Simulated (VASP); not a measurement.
Input of a VASP 6.6.1 run:

Contents of INCAR:

```
  ALGO = Normal
  EDIFF = 1E-8
  ENCUT = 600
  GGA = PS
  IBRION = 6
  ISIF = 3
  ISMEAR = -1
  LASPH = True
  LCHARG = False
  LREAL = False
  LWAVE = False
  NELM = 100
  NFREE = 2
  NSW = 1
  POTIM = 0.015
  PREC = Accurate
  SIGMA = 0.1
```

Contents of KPOINTS:

```
k-points
0
Gamma
  12 12 12
```

The input POSCAR:

```
InSb
1.0
    0.0000000000      3.0909535855      3.0909535855
    3.0909535855      0.0000000000      3.0909535855
    3.0909535855      3.0909535855      0.0000000000
In Sb
1 1
Direct
    0.0000000000      0.0000000000      0.0000000000
    0.7500000000      0.7500000000      0.7500000000
```

Potentials or basis: VASP PAW PBE potentials, release 64 (In_d, Sb).

Run with:

```bash
$ cat potpaw_PBE.64/In_d/POTCAR potpaw_PBE.64/Sb/POTCAR > POTCAR
$ mpirun -np 1 vasp_std > vasp.out
```

Task: Estimate the elastic constants C11, C12, C44.

Result: 102, 79, 26 GPa.

Task: Estimate the Voigt bulk modulus.

Result: 87 GPa.

Task: Estimate the highest phonon frequency at Γ, LO-TO splitting left out.

Result: 214 cm⁻¹.

Phonon frequencies in cm⁻¹ (negative: imaginary):
| q point | frequencies |
| --- | --- |
| (0.000, 0.000, 0.000) | 0 0 0 214 214 214 |

Note on the elastic constants: the cell is under a pressure of 10.1 GPa, the mean of the first three numbers on OUTCAR's first "in kB" line. With IBRION = 6, VASP's tables follow a convention in which the nine constants of the upper-left block (C11, C12, …, C33) lack the cell's pressure, while stability, moduli and sound speeds follow from the slopes of stress against strain, which include it. So 10.1 GPa was added to those nine, and the others, such as C44, are unchanged. That makes C11 102 GPa in place of 92, and the Voigt bulk modulus 87 GPa in place of 77.

Caveat: the cell is under stress, which shifts elastic constants; the PAW data sets were made with another functional, which shifts forces and pressure a little.

Run time: the PBEsol elastic-constant run behind this (2 atoms in its input) took 27 min of wall time on one MPI rank of AMD EPYC 9R45 (Zen 5). The host was shared with other jobs, which can slow a run.
